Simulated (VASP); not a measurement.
A run of VASP 6.6.1 is set up as follows.

The input POSCAR:

```
YRu2Pt2
1.0
    0.0000000000      4.1152010000      0.0000000000
    4.1152010000      0.0000000000      0.0000000000
    2.0576010000      2.0576010000     -4.7220790000
Y Ru Pt
1 2 2
Direct
    0.0000000000      0.0000000000      0.0000000000
    0.7500000000      0.2500000000      0.5000000000
    0.2500000000      0.7500000000      0.5000000000
    0.3750000000      0.3750000000      0.2500000000
    0.6250000000      0.6250000000      0.7500000000
```

File INCAR.step1:

```
ALGO     = Normal         # electronic algorithm
EDIFF    = 1E-5           # SCF threshold, eV
ENCUT    = 550            # plane-wave cutoff, eV
GGA      = PE             # functional
GGA_COMPAT= False        
ISMEAR   = -5             # smearing method
LASPH    = True           # aspherical terms in the spheres
LCHARG   = False          # write CHGCAR
LREAL    = False          # projectors in reciprocal space
LWAVE    = True           # write WAVECAR
NBANDS   = 38             # bands
NELM     = 120            # most SCF steps
PREC     = Accurate       # precision mode
SIGMA    = 0.1            # smearing width, eV
```

File INCAR.step2:

```
ALGO     = Normal         # electronic algorithm
EDIFF    = 1E-6           # SCF threshold, eV
ENCUT    = 550            # plane-wave cutoff, eV
GGA_COMPAT= False        
ISIF     = 2              # what is computed and relaxed
ISMEAR   = -5             # smearing method
ISTART   = 1            
LASPH    = True           # aspherical terms in the spheres
LCHARG   = False          # write CHGCAR
LMIXTAU  = True         
LREAL    = False          # projectors in reciprocal space
LWAVE    = False          # write WAVECAR
METAGGA  = R2SCAN         # meta-GGA
NBANDS   = 38             # bands
NELM     = 120            # most SCF steps
PREC     = Accurate       # precision mode
SIGMA    = 0.1            # smearing width, eV
```

KPOINTS

```
k-points
0
Gamma
  5 5 5
```

Potentials or basis: VASP PAW PBE potentials, release 64 (Y_sv, Ru_pv, Pt).

Launch:

```sh
$ cat potpaw_PBE.64/Y_sv/POTCAR potpaw_PBE.64/Ru_pv/POTCAR potpaw_PBE.64/Pt/POTCAR > POTCAR
$ cp INCAR.step1 INCAR
$ mpirun -np 1 vasp_std > vasp.out
$ cp INCAR.step2 INCAR
$ mpirun -np 1 vasp_std > vasp.out
```

Problem. What does it give for the largest force?

Solution. 2.921 eV/Å.

Problem. Estimate the band gap on the k mesh.

Solution. Zero (an odd number of electrons rules out a gap without spin polarisation).

Problem. Estimate the pressure.

Solution. 45.9 GPa.

Forces in eV/Å, atoms in the order of the input:
```
Y    0.000  0.000  0.000
Ru   0.000  0.000  0.000
Ru   0.000  0.000  0.000
Pt   0.000  0.000  2.921
Pt   0.000  0.000 -2.921
```

Caveat: the cell stands under pressure; the PAW data sets were made with another functional, which shifts forces and pressure a little; spin-orbit coupling is left out, which moves the levels of the heavy elements; tetrahedron occupations give inexact forces and stress in metals.

Run time: the r2SCAN single point behind this (5 atoms in its input) took 4 min of wall time on one MPI rank of Intel Xeon (Emerald Rapids). The host was shared with other jobs.
